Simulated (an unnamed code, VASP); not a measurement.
## Two plane-wave programs on N

```
CELL_PARAMETERS angstrom
3.96098 0.00000 0.00000
0.00000 3.96098 0.00000
0.00000 0.00000 5.13318
ATOMIC_POSITIONS crystal
N 0.90241 0.90241 0.00000
N 0.59759 0.40241 0.50000
N 0.09759 0.09759 0.00000
N 0.40241 0.59759 0.50000
```

Alike in both runs: task single point; functional HSE06; k mesh 4 × 4 × 2; no spin polarisation.

|  | VASP | unnamed code |
| --- | --- | --- |
| version | VASP 6.6.1 | unnamed code |
| potentials or method | VASP PAW PBE potentials, release 64 (N) | plane waves |
| plane-wave cutoff (eV) | 520 | 420 |
| occupations | gaussian, width 0.01 eV | fixed |
| valence electrons in the cell | 20 | 20 |

|  | VASP | unnamed code | unnamed code less VASP |
| --- | --- | --- | --- |
| gap on the k mesh at the Fermi level (eV) | 9.06 | 9.12 | +0.065 |
| pressure (GPa) | 2.7 | -0.3 | -2.98 |
| traceless stress, the component that is largest in VASP (GPa) | -2.11 | 1.23 | +3.335 |
| rms of the force components (eV/Å) | 0.851 | 0.479 | -0.3716 |

Atom by atom the forces differ by 1.330 eV/Å (rms over components). The unnamed code's warnings: stress exchange threshold loose, stress scf threshold loose.

The k mesh is coarse, so the values compare programs but aren't converged. Noted on VASP's run: the standard files for N, O and F lose accuracy on very short bonds.

How long it took:

- unnamed code: 10 s of wall time on 4 threads of an Arm Neoverse N1, started by `dft run input.yaml --threads 4 --pin off --max-ram 4608MiB --backend cpu --events-out ev --progress --plain --runs-dir out`.

Each time is that of a single run on a shared host, so it is rough. A time includes anything else that the run computed. The unnamed code was a development build.
